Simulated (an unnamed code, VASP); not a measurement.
**TaAs: VASP beside the unnamed code**

Contents of INCAR:

```
SYSTEM = TaAs
PREC = Accurate
ENCUT = 520
EDIFF = 1E-6
ISMEAR = 0
SIGMA = 0.1
LREAL = .False.
LASPH = .True.
NELM = 60
ALGO = Normal
ISIF = 2
LWAVE = .False.
LCHARG = .False.
GGA = PE
NBANDS = 15
```

File KPOINTS:

```
Automatic mesh
0
Gamma
  6 6 4
  0 0 0
```

The input POSCAR:

```
TaAs
1.0
    2.6699223100      0.0000000000      0.0000000000
    0.0000000000      2.6699223100      0.0000000000
    0.0000000000      0.0000000000      5.4030901000
Ta As
1 1
Direct
    0.0000000000      0.0000000000      0.0000000000
    0.0000000000      0.0000000000      0.5000000000
```

Input for the unnamed code:

```yaml
crystal:
  lattice:
    - [2.66992231, 0.0, 0.0]
    - [0.0, 2.66992231, 0.0]
    - [0.0, 0.0, 5.4030901]
  atoms:
    - { symbol: Ta, position: [0.0, 0.0, 0.0] }
    - { symbol: As, position: [0.0, 0.0, 0.5] }
basis:
  ecutwfc: 420
kpoints:
  mp_grid: { grid: [6, 6, 4] }
hamiltonian:
  xc: pbe
scf:
  occupations: { method: gaussian, width: 0.1 }
  lower_state_search: "off"
output:
  forces: true
  stress: true
  eigenvalues: true
```

Alike in both runs: task single point; functional PBE; k mesh 6 × 6 × 4; occupations gaussian, width 0.1 eV; no spin polarisation.

```csv
,VASP,unnamed code
version,VASP 6.6.1,unnamed code
potentials or method,"VASP PAW PBE potentials, release 64 (Ta_pv, As)","scalar-relativistic, plane waves, PAW"
plane-wave cutoff (eV),520,420
valence electrons in the cell,16,28
```

The unnamed code gave:

* gap on the k mesh at the Fermi level (eV): none
* pressure (GPa): 5.6
* traceless stress, the component that is largest in VASP (GPa): -8.69

**Question.** Which values does VASP return?

**Answer.** gap on the k mesh at the Fermi level (eV): none; pressure (GPa): 5.9; traceless stress, the component that is largest in VASP (GPa): -8.66.

A gap of «none» marks a metal or a gap that the smearing closes. VASP's potentials hold 16 valence electrons a cell and the unnamed code's 28, so a difference there can come from the potentials and not from the codes.

The k mesh is coarse, so the values compare programs but aren't converged. Neither program's run includes spin-orbit coupling.

Run times:

|  | VASP | unnamed code |
| --- | --- | --- |
| wall time | not given | 1.5 s |
| run on | 1 core | 1 thread |
| processor | Intel Xeon Platinum 8488C (Sapphire Rapids) | AMD EPYC 7B13 (Zen 3) |
| launch command | `mpirun -np 1 vasp_std > vasp.out` | `dft run input.yaml --threads 1 --pin off --max-ram 2560MiB --backend cpu --events-out ev --progress --plain --runs-dir out` |

Each time is that of a single run on a shared host, so it is rough. A time includes anything else that the run computed. The unnamed code was a development build. These times show the scale of the cost.
